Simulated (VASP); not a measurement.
# H2Os (P4/mmm) in VASP: notebook, part 2 of 2

VASP 6.6.1.

### Step 4. Relaxation of cell and atoms, PBE

INCAR reads:

```
PREC = Accurate
ENCUT = 600
EDIFF = 1E-6
ISMEAR = 0
SIGMA = 0.1
LREAL = F
LASPH = T
NELM = 100
ALGO = Normal
ISIF = 3
LWAVE = F
LCHARG = F
GGA = PE
IBRION = 2
NSW = 90
EDIFFG = -0.04
```

KPOINTS reads:

```
regular mesh
0
Gamma
  6 6 4
```

POSCAR reads:

```
H2Os
1.0
    2.7394152600      0.0000000000      0.0000000000
    0.0000000000      2.7394152600      0.0000000000
    0.0000000000      0.0000000000      3.9850850900
H Os
2 1
Direct
    0.5000000000      0.5000000000      0.2957609100
    0.5000000000      0.5000000000      0.7042390900
    0.5000000000      0.5000000000      0.0000000000
```

Potentials or basis: VASP PAW PBE potentials, release 64 (H, Os).

On the command line:

```console
> cat potpaw_PBE.64/H/POTCAR potpaw_PBE.64/Os/POTCAR > POTCAR
> mpirun -np 1 vasp_std > vasp.out
```

OUTCAR:

```text
PREC = Accurate
   ENCUT = 600
   EDIFF = 1E-6
   ISMEAR = 0
   LREAL = F
   LASPH = T
   NELM = 100
   ISIF = 3
   GGA = PE
   IBRION = 2
   NSW = 90
   EDIFFG = -0.04

 ion  position               nearest neighbor table
   1  0.500  0.500  0.296-   3 1.18
   2  0.500  0.500  0.704-   3 1.18
   3  0.500  0.500  0.000-   1 1.18   2 1.18

  LATTYP: Found a simple tetragonal cell.
 ALAT       =     2.7394152600
 C/A-ratio  =     1.4547210670

  Lattice vectors:

 A1 = (   2.7394152600,   0.0000000000,   0.0000000000)
 A2 = (   0.0000000000,   2.7394152600,   0.0000000000)
 A3 = (   0.0000000000,   0.0000000000,   3.9850850900)

Analysis of symmetry for initial positions (statically):
=====================================================================
 Subroutine PRICEL returns:
 Original cell was already a primitive cell.

 Routine SETGRP: Setting up the symmetry group for a
 simple tetragonal supercell.

 Subroutine GETGRP returns: Found 16 space group operations
 (whereof 16 operations were pure point group operations)
 out of a pool of 16 trial point group operations.

The static configuration has the point symmetry D_4h.

Analysis of symmetry for dynamics (positions and initial velocities):
=====================================================================
 Subroutine PRICEL returns:
 Original cell was already a primitive cell.

 Routine SETGRP: Setting up the symmetry group for a
 simple tetragonal supercell.

 Subroutine GETGRP returns: Found 16 space group operations
 (whereof 16 operations were pure point group operations)
 out of a pool of 16 trial point group operations.

The dynamic configuration has the point symmetry D_4h.

 Subroutine INISYM returns: Found 16 space group operations
 (whereof 16 operations are pure point group operations),
 and found     1 'primitive' translations

----------------------------------------------------------------------------------------

                                     Primitive cell

  volume of cell :      29.9057

  direct lattice vectors                    reciprocal lattice vectors
     2.739415260  0.000000000  0.000000000     0.365041407  0.000000000  0.000000000
     0.000000000  2.739415260  0.000000000     0.000000000  0.365041407  0.000000000
     0.000000000  0.000000000  3.985085090     0.000000000  0.000000000  0.250935671

  length of vectors
     2.739415260  2.739415260  3.985085090     0.365041407  0.365041407  0.250935671

  position of ions in fractional coordinates (direct lattice)
     0.500000000  0.500000000  0.295760910
     0.500000000  0.500000000  0.704239090
     0.500000000  0.500000000  0.000000000

  ion indices of the primitive-cell ions
   primitive index   ion index
                 1           1
                 2           2
                 3           3

----------------------------------------------------------------------------------------

 KPOINTS: regular mesh

Automatic generation of k-mesh.
 Grid dimensions read from file:
 generate k-points for:    6    6    4

 Generating k-lattice:

  Cartesian coordinates                     Fractional coordinates (reciprocal lattice)
     0.060840234  0.000000000  0.000000000     0.166666667  0.000000000  0.000000000
     0.000000000  0.060840234  0.000000000     0.000000000  0.166666667  0.000000000
     0.000000000  0.000000000  0.062733918     0.000000000  0.000000000  0.250000000

  Length of vectors
     0.060840234  0.060840234  0.062733918

  Shift w.r.t. Gamma in fractional coordinates (k-lattice)
     0.000000000  0.000000000  0.000000000

 Subroutine IBZKPT returns following result:
 ===========================================

 Found     30 irreducible k-points:

 Following reciprocal coordinates:
            Coordinates               Weight
  0.000000  0.000000  0.000000      1.000000
  0.166667  0.000000  0.000000      4.000000
  0.333333  0.000000  0.000000      4.000000
  0.500000  0.000000  0.000000      2.000000
  0.166667  0.166667  0.000000      4.000000
  0.333333  0.166667  0.000000      8.000000
[... 16 lines left out ...]
  0.333333  0.000000  0.500000      4.000000
  0.500000  0.000000  0.500000      2.000000
 [... further k-points ...]
   k-points           NKPTS =     30   k-points in BZ     NKDIM =     30   number of bands    NBANDS=      9
   number of dos      NEDOS =    301   number of ions     NIONS =      3
   total plane-waves  NPLWV =  18432
   dimension x,y,z NGX =    24 NGY =   24 NGZ =   32
   dimension x,y,z NGXF=    48 NGYF=   48 NGZF=   64
   ions per type =               2   1
   NGX,Y,Z   is equivalent  to a cutoff of  14.56, 14.56, 13.35 a.u.
   NGXF,Y,Z  is equivalent  to a cutoff of  29.13, 29.13, 26.70 a.u.
 SYSTEM =  unknown system
   PREC   = accura    normal or accurate (medium, high low for compatibility)
   ISTART =      0    job   : 0-new  1-cont  2-samecut
   ICHARG =      2    charge: 1-file 2-atom 10-const
   ISPIN  =      1    spin polarized calculation?
   LNONCOLLINEAR =      F non collinear calculations
   LSORBIT =      F    spin-orbit coupling
   LASPH  =      T    aspherical Exc in radial PAW
   ENCUT  =  600.0 eV  44.10 Ry    6.64 a.u.   5.47  5.47  7.96*2*pi/ulx,y,z
   NELM   =    100;   NELMIN=  2; NELMDL= -5     # of ELM steps
   EDIFF  = 0.1E-05   stopping-criterion for ELM
   LREAL  =      F    real-space projection
   EDIFFG = -.4E-01   stopping-criterion for IOM
   NSW    =     90    number of steps for IOM
   IBRION =      2    ionic relax: 0-MD 1-quasi-New 2-CG
   NFREE  =      1    steps in history (QN), initial steepest desc. (CG)
   ISIF   =      3    stress and relaxation
   ISYM   =      2    0-nonsym 1-usesym 2-fastsym
   POTIM  = 0.5000    time-step for ionic-motion
   TEBEG  =    0.0;   TEEND  =   0.0 temperature during run
   PSTRESS=    0.0 pullay stress
   NELECT =      10.0000    total number of electrons
   NUPDOWN=      -1.0000    fix difference up-down
   EMIN   =  10.00;   EMAX   =-10.00  energy-range for DOS
   EFERMI =   0.00;   METHOD = LEGACY
   ISMEAR =     0;   SIGMA  =   0.10  broadening in eV -4-tet -1-fermi 0-gaus
   EFERMI_NEDOS =   21; number of points for ismear=-14 and -15
   IALGO  =     38    algorithm
   IMIX   =      4    mixing-type and parameters
     AMIX     =   0.40;   BMIX     =  1.00
     AMIX_MAG =   1.60;   BMIX_MAG =  1.00
  volume/ion in A,a.u.               =       9.97        67.27
  Fermi-wavevector in a.u.,A,eV,Ry     =   1.136293  2.147283 17.567327  1.291162
  Thomas-Fermi vector in A             =   2.272998
   LORBIT       =      0    0 simple, 1 ext, 2 COOP (PROOUT), +10 PAW based schemes
   GGA     = PE    functional components
   LHFCALC =     F    Hartree Fock is set to
   AEXX    =    0.0000 exact exchange contribution
   IVDW    =     0    specifies the selected vdW correction
   LEPSILON=     F    determine dielectric tensor
   LRPA    =     F    only Hartree local field effects (RPA)
 conjugate gradient relaxation of ions
 non-spin polarized calculation
 Gauss-broadening in eV      SIGMA  =   0.10
  energy-cutoff  :      600.00
  volume of cell :       29.91
 maximum number of plane-waves:      1010
 NGX is ok and might be reduce to    24

--------------------------------------- Ionic step        1  -------------------------------------------

 number of electron      10.0000002 magnetization

 Free energy of the ion-electron system (eV)
  ---------------------------------------------------
  ext. energy  EPLUGINS =         0.00000000
  ---------------------------------------------------
  free energy    TOTEN  =        -5.36883961 eV

  energy without entropy =       -5.35312912  energy(sigma->0) =       -5.36098436

------------------------ aborting loop because EDIFF is reached ----------------------------------------

  FORCE on cell =-STRESS in cart. coord.  units (eV):
  Direction    XX          YY          ZZ          XY          YZ          ZX
  --------------------------------------------------------------------------------------
  -------------------------------------------------------------------------------------
  Total       -4.6810703     -4.6810703     56.6091426      0.0000000     -0.0000000      0.0000000
  in kB     -250.7854910   -250.7854910   3032.8003318      0.0000000     -0.0000000      0.0000000
  external PRESSURE =     843.7431166 kB  Pullay stress =       0.0000000 kB
[... 975 lines left out ...]
 k-point    24 :       0.5000    0.0000    0.5000
  band No.  band energies     occupation
      1      -2.8304      2.00000
      2      -1.3788      2.00000
      3      -0.7687      2.00000
      4       1.0183      2.00000
      5       3.4728      2.00000
      6       5.5793      0.00000
      7       5.7560      0.00000
      8      11.4586      0.00000
      9      12.4523      0.00000

 [... further k-points ...]

[... ionic steps 4 to 32 ...]

--------------------------------------- Ionic step       33  -------------------------------------------

 number of electron       9.9999999 magnetization

------------------------ aborting loop because EDIFF is reached ----------------------------------------
[... 69 lines left out ...]
--------------------------------------- Ionic step       35  -------------------------------------------

 number of electron      10.0000000 magnetization

 Free energy of the ion-electron system (eV)
  ---------------------------------------------------
  ext. energy  EPLUGINS =         0.00000000
  ---------------------------------------------------
  free energy    TOTEN  =       -15.50581126 eV

  energy without entropy =      -15.49371869  energy(sigma->0) =      -15.49976498

 E-fermi :   3.4570     XC(G=0): -10.7303

 val. band max:        3.4195696634   @ k =   0.3333   0.0000   0.5000
 cond. band min:       3.5413202272   @ k =   0.5000   0.1667   0.5000
 fundamental gap:      0.1217505638
 Fermi energy:         3.4570032992
[... 318 lines left out ...]
  FREE ENERGIE OF THE ION-ELECTRON SYSTEM (eV)
  ---------------------------------------------------
  free  energy   TOTEN  =       -15.5058112648 eV

  energy  without entropy=      -15.4937186885  energy(sigma->0) =      -15.49976498

 reached required accuracy - stopping structural energy minimisation
```

Run time: 3.7 min. Hardware: 1 thread of AMD EPYC (Zen 3), shared host; peak memory 0.14 GiB.

What came out:

| Property | Result |
| --- | --- |
| Free energy | -15.5058 eV |
| Relaxed volume | 9.51 Å³/atom |
| Relaxed cell | a = 2.484 Å, b = 2.484 Å, c = 4.626 Å, α = 90.00°, β = 90.00°, γ = 90.00° |
| Space group after relaxing (to 0.1 Å) | P4/mmm (No. 123) |
| Energy gained by relaxing | 3379.0 meV/atom |
| Ionic steps | 35 |
| Pressure after relaxing | 0.3 GPa |
| Largest force after relaxing | 0.034 eV/Å |
| Band gap on the k mesh | zero (bands 5 and 6 overlap by 3.99 eV) |

Forces on the atoms (eV/Å):
```
H    0.000  0.000  0.034
H    0.000  0.000 -0.034
Os   0.000  0.000  0.000
```

The path:
```
step  energy change (eV)  largest force (eV/Å)  pressure (GPa)  volume (Å³)
   1              0.0000               24.8964           84.37        29.91
   2             -6.6619                3.3345          -17.50        48.85
   3             -8.2516                3.7976          -16.36        46.82
   4             -9.1720                1.5407          -13.21        45.13
   5             -9.0644                3.7087           -8.61        44.23
   6             -9.2153                0.5337          -12.18        44.85
   7             -9.2058                0.8198          -10.94        44.60
   8             -9.5078                0.0024            2.44        38.13
   9             -9.5196                0.1061           -0.44        39.02
  10             -9.5195                0.1190           -0.74        39.13
  11             -9.5244                0.0236           -0.94        38.86
  12             -9.5373                0.2118           -1.47        38.06
  13             -9.5606                0.4663           -2.38        36.45
  14             -9.6694                0.0524           -3.26        33.19
  15             -9.9259                1.0099           13.97        26.50
  16             -9.7938                1.4064           -1.07        31.13
  17             -9.9952                1.8115            2.46        28.83
  18            -10.0145                1.7695            6.84        27.67
  19            -10.0152                1.7517            6.93        27.65
  20            -10.0167                1.6978            7.19        27.58
  21            -10.0180                1.5880            7.75        27.46
  22            -10.0196                1.5742            7.73        27.47
  23            -10.0246                1.5323            7.45        27.49
  24            -10.0341                1.4506            7.05        27.55
  25            -10.0516                1.2963            6.28        27.65
  26            -10.0808                1.0163            4.80        27.86
  27            -10.1187                0.5619            2.04        28.28
  28            -10.1285                0.0136           -2.69        29.13
  29            -10.1336                0.1407           -1.17        28.83
  30            -10.1337                0.1654           -0.90        28.79
  31            -10.1344                0.1529           -0.79        28.76
  32            -10.1359                0.1147           -0.33        28.67
  33            -10.1368                0.0334            0.63        28.47
  34            -10.1368                0.0509            0.42        28.51
  35            -10.1370                0.0340            0.26        28.54
```

Final structure:
```
CELL_PARAMETERS angstrom
2.48406 0.00000 0.00000
0.00000 2.48406 0.00000
0.00000 0.00000 4.62556
ATOMIC_POSITIONS crystal
H 0.50000 0.50000 0.60398
H 0.50000 0.50000 0.39602
Os 0.50000 0.50000 0.00000
```

Caveat: the k points lie up to 0.42 Å⁻¹ apart in the final cell, too coarse for converged energies and pressures of a metal; a cell axis changed by over 15 % at a fixed basis, so the end point is rough; spin-orbit coupling is left out, which moves the levels of the heavy elements.

### Step 5. Single point, PBE

This run uses another cell than the first one, of 9.53 Å³/atom.

INCAR reads:

```
  PREC = Accurate
  ENCUT = 520
  EDIFF = 1E-6
  ISMEAR = 0
  SIGMA = 0.1
  LREAL = False
  LASPH = True
  NELM = 100
  ALGO = Normal
  ISIF = 2
  LWAVE = False
  LCHARG = False
  GGA = PE
  NBANDS = 12
```

KPOINTS reads:

```
Automatic mesh
0
Gamma
  6 6 4
```

POSCAR reads:

```
H2Os
1.0
    2.4857583387      0.0000000000      0.0000000000
    0.0000000000      2.4857583387      0.0000000000
    0.0000000000      0.0000000000      4.6256937135
H Os
2 1
Direct
    0.5000000000      0.5000000000      0.3949403004
    0.5000000000      0.5000000000      0.6050596996
    0.5000000000      0.5000000000      0.0000000000
```

On the command line:

```console
> cat potpaw_PBE.64/H/POTCAR potpaw_PBE.64/Os/POTCAR > POTCAR
> mpirun -np 1 vasp_std > vasp.out
```

Run time: 6.1 s. Hardware: 1 thread of Intel Xeon 8481C, shared host; peak memory 0.14 GiB.

Results (log left out):

* Free energy: -15.5058 eV
* Pressure: -0.1 GPa
* Largest force: 0.035 eV/Å
* Band gap on the k mesh: zero (bands 5 and 6 overlap by 4.04 eV)

Forces in eV/Å, atoms in the order of the input:
```
H    0.000  0.000  0.035
H    0.000  0.000 -0.035
Os   0.000  0.000  0.000
```

Stress tensor (GPa, compression positive):
```
-0.32  0.00  0.00
 0.00 -0.32  0.00
 0.00  0.00  0.24
```

Levels at points of the mesh, in eV from the Fermi level:
| k point | band 1 | band 2 | band 3 | band 4 | band 5 | band 6 | band 7 | band 8 | band 9 | band 10 |
| --- | --- | --- | --- | --- | --- | --- | --- | --- | --- | --- |
| (0.00, 0.00, 0.00) | -9.98 | -7.21 | -6.18 | -0.73 | 0.99 | 0.99 | 2.64 | 2.76 | 13.13 | 14.48 |
| (0.50, 0.00, 0.00) | -7.51 | -5.46 | -4.43 | -0.76 | 0.42 | 1.56 | 3.10 | 3.17 | 7.79 | 9.80 |
| (0.50, 0.50, 0.00) | -6.69 | -5.83 | -3.09 | -3.09 | 3.70 | 5.38 | 6.06 | 6.25 | 6.25 | 12.07 |
| (0.00, 0.00, 0.50) | -8.17 | -8.06 | -6.18 | -4.58 | 0.95 | 0.95 | 2.76 | 6.68 | 13.32 | 16.33 |
| (0.50, 0.00, 0.50) | -5.80 | -5.54 | -4.70 | -3.11 | -0.76 | 1.30 | 1.54 | 7.02 | 7.73 | 12.73 |
| (0.50, 0.50, 0.50) | -6.68 | -3.96 | -3.23 | -3.23 | -1.85 | 5.38 | 7.76 | 7.76 | 9.82 | 11.12 |

Caveat: the k points lie up to 0.42 Å⁻¹ apart, too coarse for converged energies and pressures of a metal; spin-orbit coupling is left out, which moves the levels of the heavy elements.

### Step 6. The runs side by side

| task | cell | k mesh | cutoff (eV) | gap on the mesh (eV) | pressure (GPa) | largest force (eV/Å) |
| --- | --- | --- | --- | --- | --- | --- |
| single point | a = 2.739, b = 2.739, c = 3.985 Å, 3 atoms, atomic positions A | 6 × 6 × 4 | 520 | none | 84.2 | 24.91 |
| single point | a = 2.492, b = 2.492, c = 4.602 Å, 3 atoms, atomic positions B | 18 × 18 × 10 | 520 | none | -0.3 | 0.04 |
| relaxation of cell and atoms | relaxed from a = 2.739, b = 2.739, c = 3.985 Å, 3 atoms, atomic positions A | 6 × 6 × 4 | 600 | none | 0.3 | 0.03 |
| single point | a = 2.486, b = 2.486, c = 4.626 Å, 3 atoms, atomic positions B | 6 × 6 × 4 | 520 | none | -0.1 | 0.04 |

Alike in all rows: level PBE; potentials or basis VASP PAW PBE potentials, release 64 (H, Os); no spin polarisation; smearing gaussian 0.1 eV.

Caveats: some runs use coarse meshes; spin-orbit coupling is left out, which moves the levels of the heavy elements; atoms lie so close that the PAW spheres overlap strongly, which falsifies energies and pressures (at least some runs); forces of over 1 eV/Å act on the atoms, so gaps and moduli don't describe the material at rest (at least some runs); a cell axis changed by over 15 % at a fixed basis, so the end point is rough (at least some runs).

Total energies depend on the potentials used, so only differences within one code and one set of settings carry meaning.

The gap in the log of VASP goes by the Fermi energy; the results here count the filled bands.